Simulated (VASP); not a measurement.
# HBr (Cmc2_1) in VASP: a series of runs

HBr is run at these levels: LDA; tasks: single point.

Program: VASP 6.6.1. These are calculated values, not measurements. Logs are shortened: lines on timing, memory, paths and dates and some standing lists are left out, and cuts for length are marked.

### Step 1. The cell of the first run

Symmetry: Cmc2_1, No. 36, orthorhombic system. The conventional cell has a = 5.967 Å, b = 5.304 Å, c = 5.895 Å, α = 90.00°, β = 90.00°, γ = 90.00°. H (site symmetry m) has 1 Br at 1.41 Å within 1.9 Å. Within 1.9 Å of Br (site symmetry m) lie 1 H at 1.41 Å.

### Step 2. Single point, LDA (strain -0.025 along x and y, +0.050 along z)

The input, INCAR:

```
SYSTEM = HBr
  PREC = Accurate
  ENCUT = 500
  EDIFF = 1E-6
  ISMEAR = 0
  SIGMA = 0.05
  LREAL = .FALSE.
  LASPH = .TRUE.
  NELM = 120
  ALGO = Normal
  ISIF = 2
  LWAVE = .FALSE.
  LCHARG = .TRUE.
  LELF = .TRUE.
  LVHAR = .TRUE.
  NBANDS = 16
  GGA_COMPAT = .FALSE.
```

The input, KPOINTS:

```
regular mesh
0
G
  6 6 4
  0 0 0
```

The input, POSCAR:

```
HBr
1.0
    2.9835000000     -2.6520000000      0.0000000000
    2.9835000000      2.6520000000      0.0000000000
    0.0000000000      0.0000000000      5.8947000000
H Br
2 2
Direct
    0.9250000000      0.0750000000      0.8210000000
    0.0750000000      0.9250000000      0.3210000000
    0.7500000000      0.2500000000      0.0000000000
    0.2500000000      0.7500000000      0.5000000000
```

Potentials or basis: VASP PAW LDA potentials, release 64 (H, Br).

The run is started by

```bash
$ cat potpaw_LDA.64/H/POTCAR potpaw_LDA.64/Br/POTCAR > POTCAR
$ mpirun -np 1 vasp_std > vasp.out
```

OUTCAR:

```text
SYSTEM = HBr
   PREC = Accurate
   ENCUT = 500
   EDIFF = 1E-6
   ISMEAR = 0
   LREAL = .FALSE.
   LASPH = .TRUE.
   NELM = 120
   ISIF = 2

 ion  position               nearest neighbor table
   1  0.925  0.075  0.821-   3 1.41
   2  0.075  0.925  0.321-   4 1.41
   3  0.750  0.250  0.000-   1 1.41
   4  0.250  0.750  0.500-   2 1.41

  LATTYP: Found a base centered orthorhombic cell.
 ALAT       =     5.3040000000
 B/A-ratio  =     1.1250000000
 C/A-ratio  =     1.1113687783

  Lattice vectors:

 A1 = (  -2.9835000000,  -2.6520000000,   0.0000000000)
 A2 = (   2.9835000000,  -2.6520000000,   0.0000000000)
 A3 = (   0.0000000000,   0.0000000000,   5.8947000000)

Analysis of symmetry for initial positions (statically):
=====================================================================
 Subroutine PRICEL returns:
 Original cell was already a primitive cell.

 Routine SETGRP: Setting up the symmetry group for a
 base centered orthorhombic supercell.

 Subroutine GETGRP returns: Found  4 space group operations
 (whereof  2 operations were pure point group operations)
 out of a pool of  8 trial point group operations.

The static configuration has the point symmetry C_1h.
 The point group associated with its full space group is C_2v.

Analysis of symmetry for dynamics (positions and initial velocities):
=====================================================================
 Subroutine PRICEL returns:
 Original cell was already a primitive cell.

 Routine SETGRP: Setting up the symmetry group for a
 base centered orthorhombic supercell.

 Subroutine GETGRP returns: Found  4 space group operations
 (whereof  2 operations were pure point group operations)
 out of a pool of  8 trial point group operations.

The dynamic configuration has the point symmetry C_1h.
 The point group associated with its full space group is C_2v.

 Subroutine INISYM returns: Found  4 space group operations
 (whereof  2 operations are pure point group operations),
 and found     1 'primitive' translations

----------------------------------------------------------------------------------------

                                     Primitive cell

  volume of cell :      93.2806

  direct lattice vectors                    reciprocal lattice vectors
     2.983500000 -2.652000000  0.000000000     0.167588403 -0.188536953  0.000000000
     2.983500000  2.652000000  0.000000000     0.167588403  0.188536953  0.000000000
     0.000000000  0.000000000  5.894700000     0.000000000  0.000000000  0.169643917

  length of vectors
     3.991788603  3.991788603  5.894700000     0.252253950  0.252253950  0.169643917

  position of ions in fractional coordinates (direct lattice)
     0.925000000  0.075000000  0.821000000
     0.075000000  0.925000000  0.321000000
     0.750000000  0.250000000  0.000000000
     0.250000000  0.750000000  0.500000000

  ion indices of the primitive-cell ions
   primitive index   ion index
                 1           1
                 2           2
                 3           3
                 4           4

----------------------------------------------------------------------------------------

 KPOINTS: regular mesh

Automatic generation of k-mesh.
 Grid dimensions read from file:
 generate k-points for:    6    6    4

 Generating k-lattice:

  Cartesian coordinates                     Fractional coordinates (reciprocal lattice)
     0.027931400 -0.031422826  0.000000000     0.166666667  0.000000000  0.000000000
     0.027931400  0.031422826  0.000000000     0.000000000  0.166666667  0.000000000
     0.000000000  0.000000000  0.042410979     0.000000000  0.000000000  0.250000000

  Length of vectors
     0.042042325  0.042042325  0.042410979

  Shift w.r.t. Gamma in fractional coordinates (k-lattice)
     0.000000000  0.000000000  0.000000000

 Subroutine IBZKPT returns following result:
 ===========================================

 Found     39 irreducible k-points:

 Following reciprocal coordinates:
            Coordinates               Weight
  0.000000  0.000000  0.000000      1.000000
  0.166667  0.000000  0.000000      4.000000
  0.333333  0.000000  0.000000      4.000000
  0.500000  0.000000  0.000000      2.000000
  0.166667  0.166667  0.000000      2.000000
  0.333333  0.166667  0.000000      4.000000
[... 16 lines left out ...]
  0.333333  0.333333  0.250000      4.000000
  0.500000  0.333333  0.250000      8.000000
 [... further k-points ...]
   k-points           NKPTS =     39   k-points in BZ     NKDIM =     39   number of bands    NBANDS=     16
   number of dos      NEDOS =    301   number of ions     NIONS =      4
   total plane-waves  NPLWV =  43200
   dimension x,y,z NGX =    30 NGY =   30 NGZ =   48
   dimension x,y,z NGXF=    60 NGYF=   60 NGZF=   96
   ions per type =               2   2
   NGX,Y,Z   is equivalent  to a cutoff of  12.49, 12.49, 13.54 a.u.
   NGXF,Y,Z  is equivalent  to a cutoff of  24.99, 24.99, 27.07 a.u.
 SYSTEM =  HBr
   PREC   = accura    normal or accurate (medium, high low for compatibility)
   ISTART =      0    job   : 0-new  1-cont  2-samecut
   ICHARG =      2    charge: 1-file 2-atom 10-const
   ISPIN  =      1    spin polarized calculation?
   LNONCOLLINEAR =      F non collinear calculations
   LSORBIT =      F    spin-orbit coupling
   LASPH  =      T    aspherical Exc in radial PAW
   ENCUT  =  500.0 eV  36.75 Ry    6.06 a.u.   7.28  7.28 10.75*2*pi/ulx,y,z
   NELM   =    120;   NELMIN=  2; NELMDL= -5     # of ELM steps
   EDIFF  = 0.1E-05   stopping-criterion for ELM
   LREAL  =      F    real-space projection
   EDIFFG = 0.1E-04   stopping-criterion for IOM
   NSW    =      0    number of steps for IOM
   IBRION =     -1    ionic relax: 0-MD 1-quasi-New 2-CG
   NFREE  =      0    steps in history (QN), initial steepest desc. (CG)
   ISIF   =      2    stress and relaxation
   ISYM   =      2    0-nonsym 1-usesym 2-fastsym
   POTIM  = 0.5000    time-step for ionic-motion
   TEBEG  =    0.0;   TEEND  =   0.0 temperature during run
   PSTRESS=    0.0 pullay stress
   NELECT =      16.0000    total number of electrons
   NUPDOWN=      -1.0000    fix difference up-down
   EMIN   =  10.00;   EMAX   =-10.00  energy-range for DOS
   EFERMI =   0.00;   METHOD = LEGACY
   ISMEAR =     0;   SIGMA  =   0.05  broadening in eV -4-tet -1-fermi 0-gaus
   EFERMI_NEDOS =   21; number of points for ismear=-14 and -15
   IALGO  =     38    algorithm
   IMIX   =      4    mixing-type and parameters
     AMIX     =   0.40;   BMIX     =  1.00
     AMIX_MAG =   1.60;   BMIX_MAG =  1.00
  volume/ion in A,a.u.               =      23.32       157.37
  Fermi-wavevector in a.u.,A,eV,Ry     =   0.909601  1.718897 11.257114  0.827375
  Thomas-Fermi vector in A             =   2.033665
   LORBIT       =      0    0 simple, 1 ext, 2 COOP (PROOUT), +10 PAW based schemes
   GGA     = CA    functional components
   LHFCALC =     F    Hartree Fock is set to
   AEXX    =    0.0000 exact exchange contribution
   IVDW    =     0    specifies the selected vdW correction
   LEPSILON=     F    determine dielectric tensor
   LRPA    =     F    only Hartree local field effects (RPA)
 non-spin polarized calculation
 Gauss-broadening in eV      SIGMA  =   0.05
  energy-cutoff  :      500.00
  volume of cell :       93.28
 maximum number of plane-waves:      2398
 NGX is ok and might be reduce to    30
   NGX = 15   NGY = 15   NGZ = 21

 number of electron      16.0000000 magnetization

 Free energy of the ion-electron system (eV)
  ---------------------------------------------------
  ext. energy  EPLUGINS =         0.00000000
  ---------------------------------------------------
  free energy    TOTEN  =       -11.91906844 eV

  energy without entropy =      -11.91906844  energy(sigma->0) =      -11.91906844

 E-fermi :  -1.7349     XC(G=0):  -7.6305

 val. band max:       -1.9807892273   @ k =   0.0000   0.0000   0.0000
 cond. band min:       2.1978280762   @ k =   0.0000   0.0000   0.0000
 fundamental gap:      4.1786173034
 Fermi energy:        -1.7349449524

 k-point     1 :       0.0000    0.0000    0.0000
  band No.  band energies     occupation
      1     -16.3207      2.00000
      2     -15.8213      2.00000
      3      -6.9759      2.00000
      4      -5.9479      2.00000
      5      -2.6661      2.00000
      6      -2.4868      2.00000
[... 8 lines left out ...]
     15       9.3886      0.00000
     16       9.5825      0.00000

 k-point     2 :       0.1667    0.0000    0.0000
  band No.  band energies     occupation
      1     -16.2687      2.00000
      2     -15.8224      2.00000
      3      -6.9175      2.00000
      4      -6.0156      2.00000
      5      -2.9213      2.00000
      6      -2.7448      2.00000
[... 8 lines left out ...]
     15       9.1048      0.00000
     16       9.3602      0.00000

 k-point     3 :       0.3333    0.0000    0.0000
  band No.  band energies     occupation
      1     -16.1461      2.00000
      2     -15.8413      2.00000
      3      -6.8007      2.00000
      4      -6.1603      2.00000
      5      -3.4470      2.00000
      6      -3.2327      2.00000
[... 8 lines left out ...]
     15       8.6765      0.00000
     16       9.2228      0.00000

 k-point     4 :       0.5000    0.0000    0.0000
  band No.  band energies     occupation
      1     -16.0628      2.00000
      2     -15.8718      2.00000
      3      -6.7452      2.00000
      4      -6.2345      2.00000
      5      -3.6665      2.00000
      6      -3.4608      2.00000
[... 8 lines left out ...]
     15       8.5379      0.00000
     16       8.8261      0.00000
[... 324 lines left out ...]
 k-point    22 :      -0.1667    0.1667    0.2500
  band No.  band energies     occupation
      1     -16.1504      2.00000
      2     -15.8928      2.00000
      3      -6.7822      2.00000
      4      -6.2029      2.00000
      5      -3.1057      2.00000
      6      -2.8277      2.00000
[... 8 lines left out ...]
     15       9.3415      0.00000
     16       9.9230      0.00000

 k-point    23 :       0.3333    0.3333    0.2500
  band No.  band energies     occupation
      1     -16.0265      2.00000
      2     -15.8112      2.00000
      3      -6.5979      2.00000
      4      -6.4026      2.00000
      5      -3.6332      2.00000
      6      -3.1679      2.00000
[... 8 lines left out ...]
     15       9.6127      0.00000
     16       9.7296      0.00000

 k-point    24 :       0.5000    0.3333    0.2500
  band No.  band energies     occupation
      1     -15.9699      2.00000
      2     -15.8116      2.00000
      3      -6.6178      2.00000
      4      -6.4339      2.00000
      5      -3.7581      2.00000
      6      -3.2034      2.00000
[... 8 lines left out ...]
     15       9.8922      0.00000
     16      10.0320      0.00000

 [... further k-points ...]
[... 5 lines left out ...]
  --------------------------------------------------------------------------------------
  -------------------------------------------------------------------------------------
  Total       -0.3931460      0.8067155      0.8479353      0.0000000      0.0000000      0.0000000
  in kB       -6.7526338     13.8560581     14.5640459      0.0000000      0.0000000      0.0000000
  external PRESSURE =       7.2224901 kB  Pullay stress =       0.0000000 kB

 VOLUME and BASIS-vectors are now :
 -----------------------------------------------------------------------------
  energy-cutoff  :      500.00
  volume of cell :       93.28
      direct lattice vectors                 reciprocal lattice vectors
     2.983500000 -2.652000000  0.000000000     0.167588403 -0.188536953  0.000000000
     2.983500000  2.652000000  0.000000000     0.167588403  0.188536953  0.000000000
     0.000000000  0.000000000  5.894700000     0.000000000  0.000000000  0.169643917

 POSITION                                       TOTAL-FORCE (eV/Angst)
 -----------------------------------------------------------------------------------
      2.98350     -2.25420      4.83955         0.000000     -0.876436     -0.957769
      2.98350      2.25420      1.89220         0.000000      0.876436     -0.957769
      2.98350     -1.32600      0.00000         0.000000      0.762683      0.957769
      2.98350      1.32600      2.94735         0.000000     -0.762683      0.957769
 -----------------------------------------------------------------------------------
    total drift:                               -0.000000      0.000000      0.000245

  FREE ENERGIE OF THE ION-ELECTRON SYSTEM (eV)
  ---------------------------------------------------
  free  energy   TOTEN  =       -11.9190684390 eV

  energy  without entropy=      -11.9190684390  energy(sigma->0) =      -11.91906844
```

It took 53 s on 1 thread of Intel Xeon 8481C, shared host; peak memory 0.19 GiB.

Results:

```yaml
Free_energy: -11.9191 eV
Pressure: 0.7 GPa
Largest_force: 1.298 eV/Å
Band_gap_on_the_k_mesh: 4.18 eV
```

Forces in eV/Å, atoms in the order of the input:
```
H    0.000 -0.876 -0.958
H    0.000  0.876 -0.958
Br   0.000  0.763  0.958
Br   0.000 -0.763  0.958
```

Caveat: the cell differs from its parent crystal (strain -0.025 along x and y, +0.050 along z); forces of over 1 eV/Å act on the atoms, so gaps and moduli don't describe the material at rest.

[end of part 1 of 2]
